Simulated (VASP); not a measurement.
# SnO2 (Amm2) in VASP: notebook

Runs on SnO2. Level: r2SCAN. Tasks: single point.

All numbers are computed with VASP 6.6.1; they aren't measurements. Logs are shortened: lines on timing, memory, paths and dates and some standing lists are left out, and cuts for length are marked.

## Step 1: The cell of the first run

Symmetry: Amm2, No. 38, orthorhombic system. The conventional cell has a = 3.201 Å, b = 6.732 Å, c = 6.732 Å, α = 90.00°, β = 90.00°, γ = 90.00°. Sn (site symmetry mm2) has 6 O at 2.05 to 2.07 Å within 2.7 Å. Sn (site symmetry mm2) has 6 O at 2.04 to 2.09 Å within 2.7 Å. O (site symmetry mm2) has 3 Sn at 2.04 to 2.07 Å and 1 O at 2.61 Å within 2.7 Å. Within 2.7 Å of O (site symmetry m) lie 3 Sn at 2.06 to 2.07 Å and 1 O at 2.61 Å. Within 2.7 Å of O (site symmetry mm2) lie 3 Sn at 2.05 to 2.09 Å and 1 O at 2.61 Å.

## Step 2: Single point, r2SCAN (atoms displaced along a vibrational mode)

POSCAR reads:

```
SnO2
1.0
    4.7602164759      0.0000000000      0.0000000000
    0.0000000000      4.7602164759      0.0000000000
    0.0000000000      0.0000000000      3.2005650981
Sn O
2 4
Direct
    0.0002613680      0.0002613680      0.0000000000
    0.4951636154      0.4951636154      0.5000000000
    0.3072692066      0.3072692066      0.0000000000
    0.2097037360      0.8214907328      0.5000000000
    0.6954822098      0.6954822098      0.0000000000
    0.8214907328      0.2097037360      0.5000000000
```

INCAR.step1 reads:

```
SYSTEM = SnO2
PREC = Accurate
ENCUT = 660
ISMEAR = 0
SIGMA = 0.05
LREAL = .False.
LASPH = .True.
NELM = 120
NBANDS = 35
GGA = PE
ALGO = Normal
EDIFF = 1E-5
LWAVE = .True.
LCHARG = .False.
GGA_COMPAT = .False.
```

INCAR.step2 reads:

```
SYSTEM = SnO2
PREC = Accurate
ENCUT = 660
EDIFF = 1E-6
ISMEAR = 0
SIGMA = 0.05
LREAL = .False.
LASPH = .True.
NELM = 120
ALGO = Normal
ISIF = 2
LWAVE = .False.
LCHARG = .False.
METAGGA = R2SCAN
LMIXTAU = .True.
NBANDS = 35
ISTART = 1
GGA_COMPAT = .False.
```

KPOINTS reads:

```
regular mesh
0
Gamma
  6 6 8
  0 0 0
```

Potentials or basis: VASP PAW PBE potentials, release 64 (Sn_d, O).

Launch:

```console
$ cat potpaw_PBE.64/Sn_d/POTCAR potpaw_PBE.64/O/POTCAR > POTCAR
$ cp INCAR.step1 INCAR
$ mpirun -np 1 vasp_std > vasp.out
$ cp INCAR.step2 INCAR
$ mpirun -np 1 vasp_std > vasp.out
```

OUTCAR:

```text
SYSTEM = SnO2
   PREC = Accurate
   ENCUT = 660
   EDIFF = 1E-6
   ISMEAR = 0
   LREAL = .False.
   LASPH = .True.
   NELM = 120
   ISIF = 2
   METAGGA = R2SCAN
   ISTART = 1

 ion  position               nearest neighbor table
   1  0.000  0.000  0.000-   5 2.05   3 2.07   4 2.07   6 2.07   4 2.07   6 2.07   2 3.70   2 3.70
                             2 3.73   2 3.73   2 3.73   2 3.73   2 3.76   2 3.76
   2  0.495  0.495  0.500-   3 2.04   3 2.04   6 2.06   4 2.06   5 2.09   5 2.09   1 3.70   1 3.70
                             1 3.73   1 3.73   1 3.73   1 3.73   1 3.76   1 3.76
   3  0.307  0.307  0.000-   2 2.04   2 2.04   1 2.07
   4  0.210  0.821  0.500-   2 2.06   1 2.07   1 2.07
   5  0.695  0.695  0.000-   1 2.05   2 2.09   2 2.09
   6  0.821  0.210  0.500-   2 2.06   1 2.07   1 2.07

  LATTYP: Found a simple tetragonal cell.
 ALAT       =     4.7602164759
 C/A-ratio  =     0.6723570481

  Lattice vectors:

 A1 = (   4.7602164759,   0.0000000000,   0.0000000000)
 A2 = (   0.0000000000,   4.7602164759,   0.0000000000)
 A3 = (   0.0000000000,   0.0000000000,   3.2005650981)

Analysis of symmetry for initial positions (statically):
=====================================================================
 Subroutine PRICEL returns:
 Original cell was already a primitive cell.

 Routine SETGRP: Setting up the symmetry group for a
 simple tetragonal supercell.

 Subroutine GETGRP returns: Found  4 space group operations
 (whereof  4 operations were pure point group operations)
 out of a pool of 16 trial point group operations.

The static configuration has the point symmetry C_2v.

Analysis of symmetry for dynamics (positions and initial velocities):
=====================================================================
 Subroutine PRICEL returns:
 Original cell was already a primitive cell.

 Routine SETGRP: Setting up the symmetry group for a
 simple tetragonal supercell.

 Subroutine GETGRP returns: Found  4 space group operations
 (whereof  4 operations were pure point group operations)
 out of a pool of 16 trial point group operations.

The dynamic configuration has the point symmetry C_2v.

 Subroutine INISYM returns: Found  4 space group operations
 (whereof  4 operations are pure point group operations),
 and found     1 'primitive' translations

----------------------------------------------------------------------------------------

                                     Primitive cell

  volume of cell :      72.5237

  direct lattice vectors                    reciprocal lattice vectors
     4.760216476  0.000000000  0.000000000     0.210074480  0.000000000  0.000000000
     0.000000000  4.760216476  0.000000000     0.000000000  0.210074480  0.000000000
     0.000000000  0.000000000  3.200565098     0.000000000  0.000000000  0.312444824

  length of vectors
     4.760216476  4.760216476  3.200565098     0.210074480  0.210074480  0.312444824

  position of ions in fractional coordinates (direct lattice)
     0.000261368  0.000261368  0.000000000
     0.495163615  0.495163615  0.500000000
     0.307269207  0.307269207  0.000000000
     0.209703736  0.821490733  0.500000000
     0.695482210  0.695482210  0.000000000
     0.821490733  0.209703736  0.500000000

  ion indices of the primitive-cell ions
   primitive index   ion index
                 1           1
                 2           2
                 3           3
                 4           4
                 5           5
                 6           6

----------------------------------------------------------------------------------------

 KPOINTS: regular mesh

Automatic generation of k-mesh.
 Grid dimensions read from file:
 generate k-points for:    6    6    8

 Generating k-lattice:

  Cartesian coordinates                     Fractional coordinates (reciprocal lattice)
     0.035012413  0.000000000  0.000000000     0.166666667  0.000000000  0.000000000
     0.000000000  0.035012413  0.000000000     0.000000000  0.166666667  0.000000000
     0.000000000  0.000000000  0.039055603     0.000000000  0.000000000  0.125000000

  Length of vectors
     0.035012413  0.035012413  0.039055603

  Shift w.r.t. Gamma in fractional coordinates (k-lattice)
     0.000000000  0.000000000  0.000000000

 Subroutine IBZKPT returns following result:
 ===========================================

 Found     65 irreducible k-points:

 Following reciprocal coordinates:
            Coordinates               Weight
  0.000000  0.000000  0.000000      1.000000
  0.166667  0.000000  0.000000      4.000000
  0.333333  0.000000  0.000000      4.000000
  0.500000  0.000000  0.000000      2.000000
  0.166667  0.166667  0.000000      2.000000
 -0.166667  0.166667  0.000000      2.000000
[... 16 lines left out ...]
  0.333333  0.333333  0.125000      4.000000
 -0.333333  0.333333  0.125000      4.000000
 [... further k-points ...]
   k-points           NKPTS =     65   k-points in BZ     NKDIM =     65   number of bands    NBANDS=     35
   number of dos      NEDOS =    301   number of ions     NIONS =      6
   total plane-waves  NPLWV =  44800
   dimension x,y,z NGX =    40 NGY =   40 NGZ =   28
   dimension x,y,z NGXF=    80 NGYF=   80 NGZF=   56
   ions per type =               2   4
   NGX,Y,Z   is equivalent  to a cutoff of  13.97, 13.97, 14.54 a.u.
   NGXF,Y,Z  is equivalent  to a cutoff of  27.94, 27.94, 29.09 a.u.
 SYSTEM =  SnO2
   PREC   = accura    normal or accurate (medium, high low for compatibility)
   ISTART =      1    job   : 0-new  1-cont  2-samecut
   ICHARG =      0    charge: 1-file 2-atom 10-const
   ISPIN  =      1    spin polarized calculation?
   LNONCOLLINEAR =      F non collinear calculations
   LSORBIT =      F    spin-orbit coupling
   LASPH  =      T    aspherical Exc in radial PAW
   ENCUT  =  660.0 eV  48.51 Ry    6.96 a.u.   9.97  9.97  6.70*2*pi/ulx,y,z
   NELM   =    120;   NELMIN=  2; NELMDL=  0     # of ELM steps
   EDIFF  = 0.1E-05   stopping-criterion for ELM
   LREAL  =      F    real-space projection
   EDIFFG = 0.1E-04   stopping-criterion for IOM
   NSW    =      0    number of steps for IOM
   IBRION =     -1    ionic relax: 0-MD 1-quasi-New 2-CG
   NFREE  =      0    steps in history (QN), initial steepest desc. (CG)
   ISIF   =      2    stress and relaxation
   ISYM   =      2    0-nonsym 1-usesym 2-fastsym
   POTIM  = 0.5000    time-step for ionic-motion
   TEBEG  =    0.0;   TEEND  =   0.0 temperature during run
   PSTRESS=    0.0 pullay stress
   NELECT =      52.0000    total number of electrons
   NUPDOWN=      -1.0000    fix difference up-down
   EMIN   =  10.00;   EMAX   =-10.00  energy-range for DOS
   EFERMI =   0.00;   METHOD = LEGACY
   ISMEAR =     0;   SIGMA  =   0.05  broadening in eV -4-tet -1-fermi 0-gaus
   EFERMI_NEDOS =   21; number of points for ismear=-14 and -15
   IALGO  =     38    algorithm
   IMIX   =      4    mixing-type and parameters
     AMIX     =   0.40;   BMIX     =  1.00
     AMIX_MAG =   1.60;   BMIX_MAG =  1.00
  volume/ion in A,a.u.               =      12.09        81.57
  Fermi-wavevector in a.u.,A,eV,Ry     =   1.465264  2.768948 29.211695  2.146999
  Thomas-Fermi vector in A             =   2.581142
   LORBIT       =      0    0 simple, 1 ext, 2 COOP (PROOUT), +10 PAW based schemes
   METAGGA = R2SCAN    functional components
   LHFCALC =     F    Hartree Fock is set to
   AEXX    =    0.0000 exact exchange contribution
   IVDW    =     0    specifies the selected vdW correction
   LEPSILON=     F    determine dielectric tensor
   LRPA    =     F    only Hartree local field effects (RPA)
 non-spin polarized calculation
 Gauss-broadening in eV      SIGMA  =   0.05
  energy-cutoff  :      660.00
  volume of cell :       72.52
 maximum number of plane-waves:      2828
   NGX = 19   NGY = 19   NGZ = 13

 number of electron      51.9999997 magnetization

 Free energy of the ion-electron system (eV)
  ---------------------------------------------------
  ext. energy  EPLUGINS =         0.00000000
  ---------------------------------------------------
  free energy    TOTEN  =       -84.60217559 eV

  energy without entropy =      -84.60217559  energy(sigma->0) =      -84.60217559

 E-fermi :   5.8647     XC(G=0): -11.9706

 val. band max:        5.5598969712   @ k =   0.0000   0.0000   0.0000
 cond. band min:       7.3462273162   @ k =   0.0000   0.0000   0.0000
 fundamental gap:      1.7863303449
 Fermi energy:         5.8647126269

 k-point     1 :       0.0000    0.0000    0.0000
  band No.  band energies     occupation
      1     -16.1737      2.00000
      2     -15.2769      2.00000
      3     -14.9775      2.00000
      4     -14.9625      2.00000
      5     -14.9499      2.00000
      6     -14.9048      2.00000
[... 27 lines left out ...]
     34      18.4951      0.00000
     35      19.0951      0.00000

 k-point     2 :       0.1667    0.0000    0.0000
  band No.  band energies     occupation
      1     -16.1275      2.00000
      2     -15.3354      2.00000
      3     -14.9760      2.00000
      4     -14.9608      2.00000
      5     -14.9547      2.00000
      6     -14.9428      2.00000
[... 27 lines left out ...]
     34      18.6123      0.00000
     35      19.0290      0.00000

 k-point     3 :       0.3333    0.0000    0.0000
  band No.  band energies     occupation
      1     -15.9925      2.00000
      2     -15.5293      2.00000
      3     -14.9774      2.00000
      4     -14.9729      2.00000
      5     -14.9573      2.00000
      6     -14.9544      2.00000
[... 27 lines left out ...]
     34      18.7185      0.00000
     35      18.9353      0.00000
[... 723 lines left out ...]
 k-point    23 :       0.3333    0.3333    0.1250
  band No.  band energies     occupation
      1     -15.8785      2.00000
      2     -15.6947      2.00000
      3     -15.1546      2.00000
      4     -15.1545      2.00000
      5     -14.9102      2.00000
      6     -14.8919      2.00000
[... 27 lines left out ...]
     34      18.7605      0.00000
     35      18.7690      0.00000

 k-point    24 :      -0.3333    0.3333    0.1250
  band No.  band energies     occupation
      1     -15.8966      2.00000
      2     -15.6716      2.00000
      3     -15.1826      2.00000
      4     -15.1324      2.00000
      5     -14.9111      2.00000
      6     -14.8898      2.00000
[... 27 lines left out ...]
     34      18.7126      0.00000
     35      18.8914      0.00000

 [... further k-points ...]

------------------------ aborting loop because EDIFF is reached ----------------------------------------

  FORCE on cell =-STRESS in cart. coord.  units (eV):
  Direction    XX          YY          ZZ          XY          YZ          ZX
  --------------------------------------------------------------------------------------
  -------------------------------------------------------------------------------------
  Total        0.1900483      0.1900483      0.6462666      0.0526339      0.0000000      0.0000000
  in kB        4.1985028      4.1985028     14.2771738      1.1627753      0.0000000      0.0000000
  external PRESSURE =       7.5580598 kB  Pullay stress =       0.0000000 kB

 VOLUME and BASIS-vectors are now :
 -----------------------------------------------------------------------------
  energy-cutoff  :      660.00
  volume of cell :       72.52
      direct lattice vectors                 reciprocal lattice vectors
     4.760216476  0.000000000  0.000000000     0.210074480  0.000000000  0.000000000
     0.000000000  4.760216476  0.000000000     0.000000000  0.210074480  0.000000000
     0.000000000  0.000000000  3.200565098     0.000000000  0.000000000  0.312444824

 POSITION                                       TOTAL-FORCE (eV/Angst)
 -----------------------------------------------------------------------------------
      0.00124      0.00124      0.00000        -0.027900     -0.027900      0.000000
      2.35709      2.35709      1.60028         0.597470      0.597470      0.000000
      1.46267      1.46267      0.00000        -0.048174     -0.048174      0.000000
      0.99824      3.91047      1.60028        -0.222974     -0.292361      0.000000
      3.31065      3.31065      0.00000        -0.006061     -0.006061      0.000000
      3.91047      0.99824      1.60028        -0.292361     -0.222974      0.000000
 -----------------------------------------------------------------------------------
    total drift:                               -0.001022     -0.001022     -0.000002

  FREE ENERGIE OF THE ION-ELECTRON SYSTEM (eV)
  ---------------------------------------------------
  free  energy   TOTEN  =       -84.6021755928 eV

  energy  without entropy=      -84.6021755928  energy(sigma->0) =      -84.60217559
```

It took 7.5 min on 1 thread of Oxide Virtual Turin-like, shared host; peak memory 0.3 GiB.

Results:

```
Free energy            : -84.6022 eV
Pressure               : 0.8 GPa
Largest force          : 0.845 eV/Å
Band gap on the k mesh : 1.79 eV
```

Forces on the atoms (eV/Å):
```
Sn  -0.028 -0.028  0.000
Sn   0.597  0.597  0.000
O   -0.048 -0.048  0.000
O   -0.223 -0.292  0.000
O   -0.006 -0.006  0.000
O   -0.292 -0.223  0.000
```

Caveat: the cell differs from its parent crystal (atoms displaced along a vibrational mode); the PAW data sets were made with another functional, which shifts forces and pressure a little; spin-orbit coupling is left out, which moves the levels of the heavy elements.

## Step 3: Single point, r2SCAN (atoms displaced along a vibrational mode)

POSCAR reads:

```
SnO2
1.0
    4.7602164759      0.0000000000      0.0000000000
    0.0000000000      4.7602164759      0.0000000000
    0.0000000000      0.0000000000      3.2005650981
Sn O
2 4
Direct
    0.0001120149      0.0001120149      0.0000000000
    0.4979272638      0.4979272638      0.5000000000
    0.3064830876      0.3064830876      0.0000000000
    0.2007910306      0.8125780274      0.5000000000
    0.6946960908      0.6946960908      0.0000000000
    0.8125780274      0.2007910306      0.5000000000
```

INCAR.step1 reads:

```
SYSTEM = SnO2
ALGO = Normal
EDIFF = 1E-5
ENCUT = 660
GGA = PE
GGA_COMPAT = .FALSE.
ISMEAR = 0
LASPH = .TRUE.
LCHARG = .FALSE.
LREAL = .FALSE.
LWAVE = .TRUE.
NBANDS = 35
NELM = 120
PREC = Accurate
SIGMA = 0.05
```

INCAR.step2 reads:

```
SYSTEM = SnO2
ALGO = Normal
EDIFF = 1E-6
ENCUT = 660
GGA_COMPAT = .FALSE.
ISIF = 2
ISMEAR = 0
ISTART = 1
LASPH = .TRUE.
LCHARG = .FALSE.
LMIXTAU = .TRUE.
LREAL = .FALSE.
LWAVE = .FALSE.
METAGGA = R2SCAN
NBANDS = 35
NELM = 120
PREC = Accurate
SIGMA = 0.05
```

KPOINTS reads:

```
k-points
0
G
  6 6 8
  0 0 0
```

Potentials or basis: VASP PAW PBE potentials, release 64 (Sn_d, O).

Launch:

```console
$ cat potpaw_PBE.64/Sn_d/POTCAR potpaw_PBE.64/O/POTCAR > POTCAR
$ cp INCAR.step1 INCAR
$ mpirun -np 1 vasp_std > vasp.out
$ cp INCAR.step2 INCAR
$ mpirun -np 1 vasp_std > vasp.out
```

Run time: 7.9 min. Hardware: 1 thread of Oxide Virtual Turin-like, shared host; peak memory 0.31 GiB.

The run converged. Its results:

| Quantity | Value |
| --- | --- |
| Free energy | -84.6449 eV |
| Pressure | 0.8 GPa |
| Largest force | 0.365 eV/Å |
| Band gap on the k mesh | 1.79 eV |

Forces in eV/Å, atoms in the order of the input:
```
Sn  -0.014 -0.014  0.000
Sn   0.258  0.258  0.000
O   -0.031 -0.031  0.000
O   -0.089 -0.131  0.000
O    0.006  0.006  0.000
O   -0.131 -0.089  0.000
```

Stress tensor (GPa, compression positive):
```
0.63 0.02 0.00
0.02 0.63 0.00
0.00 0.00 1.26
```

Levels at points of the mesh, in eV from the valence-band top:
```csv
k point,band 23,band 24,band 25,band 26,band 27,band 28,band 29,band 30
"(0.00, 0.00, 0.00)",-1.21,-0.78,-0.77,0.00,1.79,6.74,7.05,7.13
"(0.50, 0.00, 0.00)",-1.20,-1.13,-0.63,-0.61,4.99,5.01,7.81,7.81
"(0.50, 0.50, 0.00)",-1.30,-1.29,-0.92,-0.92,5.44,5.44,8.22,8.22
"(0.00, 0.00, 0.50)",-1.68,-1.67,-1.27,-1.26,6.86,6.87,10.50,10.52
"(0.50, 0.00, 0.50)",-1.11,-1.11,-0.69,-0.68,7.13,7.14,8.84,8.86
"(0.50, 0.50, 0.50)",-0.98,-0.96,-0.85,-0.83,5.52,5.52,9.64,9.64
```

Caveat: the cell differs from its parent crystal (atoms displaced along a vibrational mode); the PAW data sets were made with another functional, which shifts forces and pressure a little; spin-orbit coupling is left out, which moves the levels of the heavy elements.

(Part 1 of 2 ends here.)
